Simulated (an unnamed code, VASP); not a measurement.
Rb: VASP beside the unnamed code

The input INCAR:

```
  PREC = Accurate
  ENCUT = 520
  EDIFF = 1E-6
  ISMEAR = -1
  SIGMA = 0.1
  LREAL = False
  LASPH = True
  NELM = 60
  ALGO = Normal
  ISIF = 2
  LWAVE = False
  LCHARG = False
  GGA = CA
  NBANDS = 10
```

The input KPOINTS:

```
regular mesh
0
Gamma
  8 8 8
```

The input POSCAR:

```
Rb
1.0
   -2.6859640533      2.6859640533      2.6859640533
    2.6859640533     -2.6859640533      2.6859640533
    2.6859640533      2.6859640533     -2.6859640533
Rb
1
Direct
    0.0000000000      0.0000000000      0.0000000000
```

Input for the unnamed code:

```yaml
crystal:
  lattice:
    - [-2.6859640533, 2.6859640533, 2.6859640533]
    - [2.6859640533, -2.6859640533, 2.6859640533]
    - [2.6859640533, 2.6859640533, -2.6859640533]
  atoms:
    - { symbol: Rb, position: [0.0, 0.0, 0.0] }
hamiltonian:
  xc: lda
  pseudopotentials:
    kind: paw
    paw:
      Rb: "pseudopotentials/Rb.paw"
basis:
  ecutwfc: 420
  fft_grid_basis: typed
kpoints:
  mp_grid: { grid: [8, 8, 8], shift: [0, 0, 0] }
magnetization:
  spin_polarized: false
scf:
  occupations: { method: fermi_dirac, width: 0.1 }
  lower_state_search: "off"
output:
  stress: true
```

Alike in both runs: task single point; functional LDA; k mesh 8 × 8 × 8; occupations fermi-dirac, width 0.1 eV; no spin polarisation.

```csv
,VASP,unnamed code
version,VASP 6.6.1,unnamed code
potentials or method,"VASP PAW LDA potentials, release 64 (Rb_sv), cutoff 520 eV","plane waves (420 eV) with PAW, scalar-relativistic"
valence electrons in the cell,9,9
```

```tsv
	VASP	unnamed code	unnamed code less VASP
pressure (GPa)	0.0	0.0	0.00
```

LDA's correlation is that of Perdew and Zunger in VASP and of Perdew and Wang (1992) in the unnamed code.

Cost of the runs:

- unnamed code: 0.66 s of wall time on 2 threads of an Arm Neoverse V2, started by `dft run input.yaml --threads 2 --pin off --max-ram 5120MiB --backend cpu --events-out ev --progress --plain --runs-dir out`.

Each time is that of a single run on a host shared with other jobs, which can slow it. A run may also have computed things that aren't shown. The unnamed code was a development build.
